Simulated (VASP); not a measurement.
Set up this calculation in VASP 6.6.1, as the native input.

```yaml
Task: single point
Functional: PBE
Potentials_or_basis: VASP PAW PBE potentials, release 64 (Zn)
Cutoff: 500 eV
k_mesh: 18 × 18 × 18
Occupations: methfessel-paxton, width 0.1 eV
Spin: no spin polarisation
Dipole_correction: no
Further_INCAR_settings: ALGO = Normal; EDIFF = 1e-06; NBANDS = 12
```

The structure of Zn lies in POSCAR:

```
Zn
1.0
    0.0000000000      1.9647088928      1.9647088928
    1.9647088928      0.0000000000      1.9647088928
    1.9647088928      1.9647088928      0.0000000000
Zn
1
Direct
    0.0000000000      0.0000000000      0.0000000000
```

This isn't the form of Zn at room conditions, which is hcp.

One way to write it, as run:

INCAR

```
SYSTEM = Zn
PREC     = Accurate       ! precision mode
ENCUT    = 500            ! plane-wave cutoff, eV
EDIFF    = 1E-6           ! SCF threshold, eV
ISMEAR   = 1              ! smearing method
SIGMA    = 0.1            ! smearing width, eV
LREAL    = .FALSE.        ! projectors in reciprocal space
LASPH    = .TRUE.         ! aspherical terms in the spheres
NELM     = 120            ! most SCF steps
ALGO     = Normal         ! electronic algorithm
ISIF     = 2              ! what is computed and relaxed
LWAVE    = .FALSE.        ! write WAVECAR
LCHARG   = .FALSE.        ! write CHGCAR
GGA      = PE             ! functional
NBANDS   = 12             ! bands
GGA_COMPAT= .FALSE.
```

KPOINTS

```
regular mesh
0
G
  18 18 18
  0 0 0
```

Potentials or basis: VASP PAW PBE potentials, release 64 (Zn).

Run with:

```bash
$ cat potpaw_PBE.64/Zn/POTCAR > POTCAR
$ mpirun -np 1 vasp_std > vasp.out
```

It gave:

```
Pressure               : 0.4 GPa
Band gap on the k mesh : zero (bands 6 and 7 overlap by 3.02 eV)
```

It took 18 s on 1 thread of Intel Xeon 8481C (shared host), peak memory 0.14 GiB.
